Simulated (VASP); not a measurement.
# Ru3Pt (Fm-3m) in VASP: relaxation of cell and atoms with PBE

Aim: the relaxation of cell and atoms of Ru3Pt with PBE.

Program: VASP 6.6.1. These are calculated values, not measurements. Logs are shortened: lines on timing, memory, paths and dates and some standing lists are left out, and cuts for length are marked.

**1. The cell of the first run**

The structure is cubic, space group Fm-3m (No. 225). The conventional cell has a = 6.098 Å, b = 6.098 Å, c = 6.098 Å, α = 90.00°, β = 90.00°, γ = 90.00°. Within 3.5 Å of Ru (site symmetry -43m) lie 10 Ru at 2.64 to 3.05 Å and 4 Pt at 2.64 Å. Within 3.5 Å of Ru (site symmetry m-3m) lie 8 Ru at 2.64 Å and 6 Pt at 3.05 Å. Within 3.5 Å of Pt (site symmetry m-3m) lie 14 Ru at 2.64 to 3.05 Å.

The cell was generated, and may not be a known phase.

**2. Relaxation of cell and atoms, PBE**

File INCAR:

```
PREC     = Accurate       # precision mode
ENCUT    = 500            # plane-wave cutoff, eV
EDIFF    = 1E-7           # SCF threshold, eV
ISMEAR   = 0              # smearing method
SIGMA    = 0.1            # smearing width, eV
LREAL    = False          # projectors in reciprocal space
LASPH    = True           # aspherical terms in the spheres
NELM     = 120            # most SCF steps
ALGO     = Normal         # electronic algorithm
ISIF     = 3              # what is computed and relaxed
LWAVE    = False          # write WAVECAR
LCHARG   = False          # write CHGCAR
GGA      = PE             # functional
IBRION   = 2              # ionic algorithm
NSW      = 90             # ionic steps
EDIFFG   = -0.04          # ionic threshold
GGA_COMPAT= False        
NELMIN   = 4
```

File KPOINTS:

```
Automatic mesh
0
Gamma
  6 6 6
```

File POSCAR:

```
Ru3Pt
1.0
    0.0000000000      3.0491037500      3.0491037500
    3.0491037500      0.0000000000      3.0491037500
    3.0491037500      3.0491037500      0.0000000000
Ru Pt
3 1
Direct
    0.2500000000      0.2500000000      0.2500000000
    0.7500000000      0.7500000000      0.7500000000
    0.5000000000      0.5000000000      0.5000000000
    0.0000000000      0.0000000000      0.0000000000
```

Potentials or basis: VASP PAW PBE potentials, release 64 (Ru_pv, Pt).

Started as:

```console
$ cat potpaw_PBE.64/Ru_pv/POTCAR potpaw_PBE.64/Pt/POTCAR > POTCAR
$ mpirun -np 1 vasp_std > vasp.out
```

OUTCAR:

```text
PREC = Accurate
   ENCUT = 500
   EDIFF = 1E-7
   ISMEAR = 0
   LREAL = False
   LASPH = True
   NELM = 120
   ISIF = 3
   GGA = PE
   IBRION = 2
   NSW = 90
   EDIFFG = -0.04
   NELMIN = 4

 ion  position               nearest neighbor table
   1  0.250  0.250  0.250-   4 2.64   4 2.64   4 2.64   3 2.64   4 2.64   3 2.64   3 2.64   3 2.64
                             2 3.05   2 3.05   2 3.05   2 3.05   2 3.05   2 3.05
   2  0.750  0.750  0.750-   3 2.64   3 2.64   3 2.64   3 2.64   4 2.64   4 2.64   4 2.64   4 2.64
                             1 3.05   1 3.05   1 3.05   1 3.05   1 3.05   1 3.05
   3  0.500  0.500  0.500-   1 2.64   1 2.64   1 2.64   1 2.64   2 2.64   2 2.64   2 2.64   2 2.64
                             4 3.05   4 3.05   4 3.05   4 3.05   4 3.05   4 3.05
   4  0.000  0.000  0.000-   2 2.64   2 2.64   2 2.64   1 2.64   2 2.64   1 2.64   1 2.64   1 2.64
                             3 3.05   3 3.05   3 3.05   3 3.05   3 3.05   3 3.05

  LATTYP: Found a face centered cubic cell.
 ALAT       =     6.0982075000

  Lattice vectors:

 A1 = (   0.0000000000,   3.0491037500,   3.0491037500)
 A2 = (   3.0491037500,   0.0000000000,   3.0491037500)
 A3 = (   3.0491037500,   3.0491037500,   0.0000000000)

Analysis of symmetry for initial positions (statically):
=====================================================================
 Subroutine PRICEL returns:
 Original cell was already a primitive cell.

 Routine SETGRP: Setting up the symmetry group for a
 face centered cubic supercell.

 Subroutine GETGRP returns: Found 48 space group operations
 (whereof 48 operations were pure point group operations)
 out of a pool of 48 trial point group operations.

The static configuration has the point symmetry O_h .

Analysis of symmetry for dynamics (positions and initial velocities):
=====================================================================
 Subroutine PRICEL returns:
 Original cell was already a primitive cell.

 Routine SETGRP: Setting up the symmetry group for a
 face centered cubic supercell.

 Subroutine GETGRP returns: Found 48 space group operations
 (whereof 48 operations were pure point group operations)
 out of a pool of 48 trial point group operations.

The dynamic configuration has the point symmetry O_h .

 Subroutine INISYM returns: Found 48 space group operations
 (whereof 48 operations are pure point group operations),
 and found     1 'primitive' translations

----------------------------------------------------------------------------------------

                                     Primitive cell

  volume of cell :      56.6952

  direct lattice vectors                    reciprocal lattice vectors
     0.000000000  3.049103750  3.049103750    -0.163982613  0.163982613  0.163982613
     3.049103750  0.000000000  3.049103750     0.163982613 -0.163982613  0.163982613
     3.049103750  3.049103750  0.000000000     0.163982613  0.163982613 -0.163982613

  length of vectors
     4.312083876  4.312083876  4.312083876     0.284026217  0.284026217  0.284026217

  position of ions in fractional coordinates (direct lattice)
     0.250000000  0.250000000  0.250000000
     0.750000000  0.750000000  0.750000000
     0.500000000  0.500000000  0.500000000
     0.000000000  0.000000000  0.000000000

  ion indices of the primitive-cell ions
   primitive index   ion index
                 1           1
                 2           2
                 3           3
                 4           4

----------------------------------------------------------------------------------------

 KPOINTS: Automatic mesh

Automatic generation of k-mesh.
 Grid dimensions read from file:
 generate k-points for:    6    6    6

 Generating k-lattice:

  Cartesian coordinates                     Fractional coordinates (reciprocal lattice)
    -0.027330435  0.027330435  0.027330435     0.166666667  0.000000000  0.000000000
     0.027330435 -0.027330435  0.027330435     0.000000000  0.166666667  0.000000000
     0.027330435  0.027330435 -0.027330435     0.000000000  0.000000000  0.166666667

  Length of vectors
     0.047337703  0.047337703  0.047337703

  Shift w.r.t. Gamma in fractional coordinates (k-lattice)
     0.000000000  0.000000000  0.000000000

 Subroutine IBZKPT returns following result:
 ===========================================

 Found     16 irreducible k-points:

 Following reciprocal coordinates:
            Coordinates               Weight
  0.000000  0.000000  0.000000      1.000000
  0.166667  0.000000  0.000000      8.000000
  0.333333  0.000000  0.000000      8.000000
  0.500000  0.000000  0.000000      4.000000
  0.166667  0.166667  0.000000      6.000000
  0.333333  0.166667  0.000000     24.000000
[... 8 lines left out ...]
 -0.333333  0.333333  0.166667     24.000000
 -0.333333  0.500000  0.166667     12.000000
   k-points           NKPTS =     16   k-points in BZ     NKDIM =     16   number of bands    NBANDS=     31
   number of dos      NEDOS =    301   number of ions     NIONS =      4
   total plane-waves  NPLWV =  32768
   dimension x,y,z NGX =    32 NGY =   32 NGZ =   32
   dimension x,y,z NGXF=    64 NGYF=   64 NGZF=   64
   ions per type =               3   1
   NGX,Y,Z   is equivalent  to a cutoff of  12.34, 12.34, 12.34 a.u.
   NGXF,Y,Z  is equivalent  to a cutoff of  24.67, 24.67, 24.67 a.u.
 SYSTEM =  unknown system
   PREC   = accura    normal or accurate (medium, high low for compatibility)
   ISTART =      0    job   : 0-new  1-cont  2-samecut
   ICHARG =      2    charge: 1-file 2-atom 10-const
   ISPIN  =      1    spin polarized calculation?
   LNONCOLLINEAR =      F non collinear calculations
   LSORBIT =      F    spin-orbit coupling
   LASPH  =      T    aspherical Exc in radial PAW
   ENCUT  =  500.0 eV  36.75 Ry    6.06 a.u.   7.86  7.86  7.86*2*pi/ulx,y,z
   NELM   =    120;   NELMIN=  4; NELMDL= -5     # of ELM steps
   EDIFF  = 0.1E-06   stopping-criterion for ELM
   LREAL  =      F    real-space projection
   EDIFFG = -.4E-01   stopping-criterion for IOM
   NSW    =     90    number of steps for IOM
   IBRION =      2    ionic relax: 0-MD 1-quasi-New 2-CG
   NFREE  =      1    steps in history (QN), initial steepest desc. (CG)
   ISIF   =      3    stress and relaxation
   ISYM   =      2    0-nonsym 1-usesym 2-fastsym
   POTIM  = 0.5000    time-step for ionic-motion
   TEBEG  =    0.0;   TEEND  =   0.0 temperature during run
   PSTRESS=    0.0 pullay stress
   NELECT =      52.0000    total number of electrons
   NUPDOWN=      -1.0000    fix difference up-down
   EMIN   =  10.00;   EMAX   =-10.00  energy-range for DOS
   EFERMI =   0.00;   METHOD = LEGACY
   ISMEAR =     0;   SIGMA  =   0.10  broadening in eV -4-tet -1-fermi 0-gaus
   EFERMI_NEDOS =   21; number of points for ismear=-14 and -15
   IALGO  =     38    algorithm
   IMIX   =      4    mixing-type and parameters
     AMIX     =   0.40;   BMIX     =  1.00
     AMIX_MAG =   1.60;   BMIX_MAG =  1.00
  volume/ion in A,a.u.               =      14.17        95.65
  Fermi-wavevector in a.u.,A,eV,Ry     =   1.590598  3.005794 34.422764  2.530002
  Thomas-Fermi vector in A             =   2.689268
   LORBIT       =      0    0 simple, 1 ext, 2 COOP (PROOUT), +10 PAW based schemes
   GGA     = PE    functional components
   LHFCALC =     F    Hartree Fock is set to
   AEXX    =    0.0000 exact exchange contribution
   IVDW    =     0    specifies the selected vdW correction
   LEPSILON=     F    determine dielectric tensor
   LRPA    =     F    only Hartree local field effects (RPA)
 conjugate gradient relaxation of ions
 non-spin polarized calculation
 Gauss-broadening in eV      SIGMA  =   0.10
  energy-cutoff  :      500.00
  volume of cell :       56.70
 maximum number of plane-waves:      1459
   NGX = 15   NGY = 15   NGZ = 15

--------------------------------------- Ionic step        1  -------------------------------------------

 number of electron      52.0000005 magnetization

 Free energy of the ion-electron system (eV)
  ---------------------------------------------------
  ext. energy  EPLUGINS =         0.00000000
  ---------------------------------------------------
  free energy    TOTEN  =       -31.56037557 eV

  energy without entropy =      -31.49744449  energy(sigma->0) =      -31.52891003

------------------------ aborting loop because EDIFF is reached ----------------------------------------

  FORCE on cell =-STRESS in cart. coord.  units (eV):
  Direction    XX          YY          ZZ          XY          YZ          ZX
  --------------------------------------------------------------------------------------
  -------------------------------------------------------------------------------------
  Total        3.6283129      3.6283129      3.6283129     -0.0000000      0.0000000      0.0000000
  in kB      102.5341912    102.5341912    102.5341912     -0.0000000      0.0000000      0.0000000
  external PRESSURE =     102.5341912 kB  Pullay stress =       0.0000000 kB
[... 61 lines left out ...]
  energy  without entropy=      -31.1580219248  energy(sigma->0) =      -31.19562531

--------------------------------------- Ionic step        3  -------------------------------------------

 number of electron      51.9999978 magnetization

 Free energy of the ion-electron system (eV)
  ---------------------------------------------------
  ext. energy  EPLUGINS =         0.00000000
  ---------------------------------------------------
  free energy    TOTEN  =       -31.62279742 eV

  energy without entropy =      -31.55623804  energy(sigma->0) =      -31.58951773

 E-fermi :  11.6406     XC(G=0): -13.6233

 val. band max:       11.6191457871   @ k =   0.5000   0.1667   0.0000
 cond. band min:      11.6429111770   @ k =  -0.1667   0.1667   0.0000
 fundamental gap:      0.0237653899
 Fermi energy:        11.6405846631

 k-point     1 :       0.0000    0.0000    0.0000
  band No.  band energies     occupation
      1     -31.4541      2.00000
      2     -31.4541      2.00000
      3     -31.4541      2.00000
      4     -31.2368      2.00000
      5     -31.2368      2.00000
      6     -31.2368      2.00000
[... 564 lines left out ...]
  FREE ENERGIE OF THE ION-ELECTRON SYSTEM (eV)
  ---------------------------------------------------
  free  energy   TOTEN  =       -31.6227974241 eV

  energy  without entropy=      -31.5562380386  energy(sigma->0) =      -31.58951773

 reached required accuracy - stopping structural energy minimisation
```

It took 1.7 min on 1 thread of Intel Xeon (Emerald Rapids), shared host; peak memory 0.2 GiB.

What came out:

- Free energy: -31.6228 eV
- Relaxed volume: 14.70 Å³/atom
- Relaxed cell: a = 4.365 Å, b = 4.365 Å, c = 4.365 Å, α = 60.00°, β = 60.00°, γ = 60.00°
- Space group after relaxing (to 0.1 Å): Fm-3m (No. 225)
- Energy gained by relaxing: 15.6 meV/atom
- Ionic steps: 3
- Pressure after relaxing: -0.3 GPa
- Band gap on the k mesh: zero (bands 26 and 27 overlap by 0.66 eV)

Step by step:
```
step  energy change (eV)  largest force (eV/Å)  pressure (GPa)  volume (Å³)
   1              0.0000                0.0000           10.25        56.70
   2              0.3271                0.0000          -19.77        64.47
   3             -0.0624                0.0000           -0.35        58.80
```

Final structure:
```
Ru Pt
1.0
     0.00000    3.08633    3.08633
     3.08633    0.00000    3.08633
     3.08633    3.08633    0.00000
Ru Pt
3 1
Direct
  0.25000 0.25000 0.25000
  0.75000 0.75000 0.75000
  0.50000 0.50000 0.50000
  0.00000 0.00000 0.00000
```

Levels at points of the mesh, in eV from the Fermi level:
```csv
k point,band 23,band 24,band 25,band 26,band 27,band 28,band 29,band 30
"(0.00, 0.00, 0.00)",-0.75,0.11,0.11,0.47,0.47,1.41,1.41,1.41
"(0.50, 0.00, 0.00)",-0.65,-0.09,-0.09,-0.05,-0.05,0.40,0.40,0.82
"(0.50, 0.50, 0.00)",-0.68,-0.62,-0.27,-0.18,0.39,0.79,0.81,0.81
```

Caveat: spin-orbit coupling is left out, which moves the levels of the heavy elements.

The gap in the log of VASP goes by the Fermi energy; the results here count the filled bands.